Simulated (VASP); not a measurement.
Here is a VASP 6.6.1 calculation.

INCAR

```
  ALGO = Normal
  EDIFF = 1E-6
  ENCUT = 600
  GGA = PE
  GGA_COMPAT = F
  ISIF = 2
  ISMEAR = 1
  LASPH = T
  LCHARG = F
  LREAL = F
  LWAVE = F
  NBANDS = 16
  NELM = 120
  PREC = Accurate
  SIGMA = 0.3
```

Contents of KPOINTS:

```
k-points
0
Gamma
  15 15 8
```

The input POSCAR:

```
Co
1.0
    2.4583936733      0.0000000000      0.0000000000
   -1.2291968366      2.1290313736      0.0000000000
    0.0000000000      0.0000000000      3.9606917934
Co
2
Direct
    0.3333333333      0.6666666667      0.2500000000
    0.6666666667      0.3333333333      0.7500000000
```

Potentials or basis: VASP PAW PBE potentials, release 64 (Co).

The run is started by

```sh
$ cat potpaw_PBE.64/Co/POTCAR > POTCAR
$ mpirun -np 1 vasp_std > vasp.out
```

Estimate the band gap on the k mesh.

zero (band 9 reaches 11.22 eV, above the bottom of band 10 at 9.67 eV).

What does it give for the pressure?

-1.5 GPa.

Stress tensor (GPa, compression positive):
```
-1.52  0.00  0.00
 0.00 -1.52  0.00
 0.00  0.00 -1.36
```

Caveat: the run has no spin polarisation. Spin polarisation is off, so any magnetic state and its effect on volume and gap are missing.

Run time: the PBE single point behind this (2 atoms in its input) took 33 s (wall time) on one MPI rank of AMD EPYC 9R45 (Zen 5). The host was shared, so the time is rough.
